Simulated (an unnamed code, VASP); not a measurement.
## Two plane-wave programs on AlZn

```
Al Zn
1.0
     0.00000    2.65416    2.65416
     2.65416    0.00000    2.65416
     2.65416    2.65416    0.00000
Al Zn
1 1
Direct
  0.00000 0.00000 0.00000
  0.50000 0.50000 0.50000
```

Alike in both runs: functional PBE; k mesh 18 × 18 × 18; occupations gaussian, width 0.1 eV; no spin polarisation.

The unnamed code relaxed the structure, and its values are those at the end. VASP's run is a single point on that final structure, the one shown.

|  | VASP | unnamed code |
| --- | --- | --- |
| version | VASP 6.6.1 | unnamed code |
| potentials or method | VASP PAW PBE potentials, release 64 (Al, Zn) | scalar-relativistic, plane waves, PAW |
| plane-wave cutoff (eV) | 520 | 420 |
| valence electrons in the cell | 15 | 15 |

```tsv
	VASP	unnamed code	unnamed code less VASP
gap on the k mesh at the Fermi level (eV)	none	none	-
pressure (GPa)	0.2	0.0	-0.12
```

A gap of «none» marks a metal or a gap that the smearing closes.

Time and hardware:

|  | unnamed code | VASP |
| --- | --- | --- |
| wall time | 17 s | not given |
| run on | 1 thread | 1 core |
| processor | Arm Neoverse V1 | Intel Xeon 6975P-C (Granite Rapids) |
| launch command | `dft run input.yaml --threads 1 --pin off --max-ram 2560MiB --backend cpu --events-out ev --progress --plain --runs-dir out` | `mpirun -np 1 vasp_std > vasp.out` |

Each run was timed once on a shared host, so it is rough. The unnamed code's time covers its whole relaxation, of 3 steps. The unnamed code was a development build.
